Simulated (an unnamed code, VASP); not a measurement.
# AlP in VASP and in the unnamed code

```
CELL_PARAMETERS angstrom
3.89444 0.00000 0.00000
-1.94722 3.37268 0.00000
0.00000 0.00000 28.00000
ATOMIC_POSITIONS crystal
Al 0.33333 0.66667 0.50002
P 0.66667 0.33333 0.49998
```

Alike in both runs: functional LDA; k mesh 9 × 9 × 1; occupations gaussian, width 0.02 eV; no spin polarisation.

The unnamed code relaxed the structure, and its values are those at the end. VASP's run is a single point on that final structure, the one shown.

|  | VASP | unnamed code |
| --- | --- | --- |
| version | VASP 6.6.1 | unnamed code |
| potentials or method | VASP PAW LDA potentials, release 64 (Al, P), cutoff 400 eV | scalar-relativistic, plane waves, PAW |
| valence electrons in the cell | 8 | 8 |

```csv
,VASP,unnamed code,unnamed code less VASP
gap on the k mesh at the Fermi level (eV),2.32,2.31,-0.010
least direct gap on the mesh (eV),2.60,2.60,+0.003
```

The unnamed code warns that its potentials were made for another functional, while VASP's fit it. LDA's correlation is that of Perdew and Zunger in VASP and of Perdew and Wang (1992) in the unnamed code.

Cost of the runs:

|  | VASP | unnamed code |
| --- | --- | --- |
| wall time | not given | 14 s |
| run on | 1 core | 1 thread |
| processor | Intel Xeon 6975P-C (Granite Rapids) | AMD EPYC 9R45 (Zen 5) |
| launch command | `mpirun -np 1 vasp_std > vasp.out` | `dft run input.yaml --threads 1 --pin off --max-ram 3072MiB --backend cpu --events-out ev --progress --plain --runs-dir out` |

Each time is that of a single run on a shared host, so it is rough. The unnamed code's time covers its whole relaxation, of 8 steps. The unnamed code was a development build. These times show the scale of the cost.
